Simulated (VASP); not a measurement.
## HoSiI4: relaxation of cell and atoms with PBE

The system is HoSiI4.

```
CELL_PARAMETERS angstrom
6.57232 0.00000 0.00000
0.00000 4.92185 0.00000
-0.28740 0.00000 6.59808
ATOMIC_POSITIONS crystal
Ho 0.50000 0.50000 0.50000
Si 0.00000 0.00000 0.00000
I 0.67496 0.00000 0.70499
I 0.81325 0.50000 0.21330
I 0.18675 0.50000 0.78670
I 0.32504 0.00000 0.29501
```

The cell was generated, and may not be a known phase.

| Quantity | Value |
| --- | --- |
| Program | VASP 6.6.1 |
| Task | relaxation of cell and atoms |
| Functional | PBE |
| Potentials or basis | VASP PAW PBE potentials, release 64 (Ho_3, Si, I), 4f in core |
| Cutoff | 500 eV |
| k mesh | 3 × 3 × 3 |
| Occupations | gaussian, width 0.2 eV |
| Spin | no spin polarisation |
| Dipole correction | no |
| Further INCAR settings | ALGO = Normal; EDIFF = 1e-07; IBRION = 2; EDIFFG = -0.08; NSW = 36; ISIF = 3 |

| Quantity | Value |
| --- | --- |
| Relaxed volume | 39.90 Å³/atom |
| Relaxed cell | a = 7.593 Å, b = 4.271 Å, c = 7.405 Å, α = 90.00°, β = 85.52°, γ = 90.00° |
| Space group after relaxing (to 0.1 Å) | P2/m (No. 10) |
| Energy gained by relaxing | 115.2 meV/atom |
| Ionic steps | 12 |
| Pressure after relaxing | 0.1 GPa |
| Largest force after relaxing | 0.053 eV/Å |
| Band gap on the k mesh | zero (an odd number of electrons rules out a gap without spin polarisation) |

Forces in eV/Å, atoms in the order of the input:
```
Ho   0.000  0.000  0.000
Si   0.000  0.000  0.000
I   -0.007  0.000 -0.006
I   -0.016  0.000  0.051
I    0.016  0.000 -0.051
I    0.007  0.000  0.006
```

Stress tensor (GPa, compression positive):
```
0.13 0.00 0.23
0.00 0.14 0.00
0.23 0.00 0.16
```

Step by step:
| step | energy change (eV) | largest force (eV/Å) | pressure (GPa) | volume (Å³) |
| --- | --- | --- | --- | --- |
| 1 | 0.0000 | 0.7351 | 3.34 | 213.43 |
| 2 | -0.3228 | 0.1278 | -0.40 | 237.09 |
| 3 | -0.3237 | 0.1017 | -0.59 | 238.80 |
| 4 | -0.4032 | 0.1143 | -0.40 | 237.19 |
| 5 | -0.5340 | 0.0572 | 0.58 | 231.34 |
| 6 | -0.5465 | 0.2300 | 1.13 | 228.10 |
| 7 | -0.5940 | 0.3584 | 0.76 | 231.26 |
| 8 | -0.6166 | 0.5168 | 0.36 | 235.55 |
| 9 | -0.6511 | 0.3956 | 0.12 | 237.64 |
| 10 | -0.6821 | 0.1590 | -0.33 | 242.48 |
| 11 | -0.6902 | 0.0877 | -0.02 | 240.40 |
| 12 | -0.6912 | 0.0529 | 0.14 | 239.38 |

Final structure:
```
Ho Si I
1.0
     7.57901    0.00000    0.45733
     0.00000    4.27084    0.00000
     0.13301    0.00000    7.40351
Ho Si I
1 1 4
Direct
  0.50000 0.50000 0.50000
  0.00000 0.00000 0.00000
  0.67953 0.00000 0.70966
  0.81631 0.50000 0.21190
  0.18369 0.50000 0.78810
  0.32047 0.00000 0.29034
```

Levels at points of the mesh, in eV from the Fermi level:
```tsv
k point	band 18	band 19	band 20	band 21	band 22	band 23	band 24
(0.00, 0.00, 0.00)	-2.88	-2.70	-2.46	0.24	0.53	0.68	1.20
```

It took 7.2 min on 1 thread of Intel(R) Xeon(R) Platinum 8259CL CPU @ 2.50GHz (Skylake/Cascade Lake), with other jobs on the host, peak memory 0.32 GiB.

Caveat: the k points lie up to 0.49 Å⁻¹ apart in the final cell, too coarse for converged energies and pressures of a metal; a cell axis changed by over 15 % at a fixed basis, so the end point is rough; spin-orbit coupling is left out, which moves the levels of the heavy elements; the 4f electrons are frozen in the core, so they carry no moment and show no levels; an odd number of electrons without spin polarisation forces a metal; a magnetic or distorted state may lie lower; the run has no spin polarisation; the relaxation stopped at a loose force limit of 0.08 eV/Å, so its end isn't a converged minimum. Spin polarisation is off, so any magnetic state and its effect on volume and gap are missing.
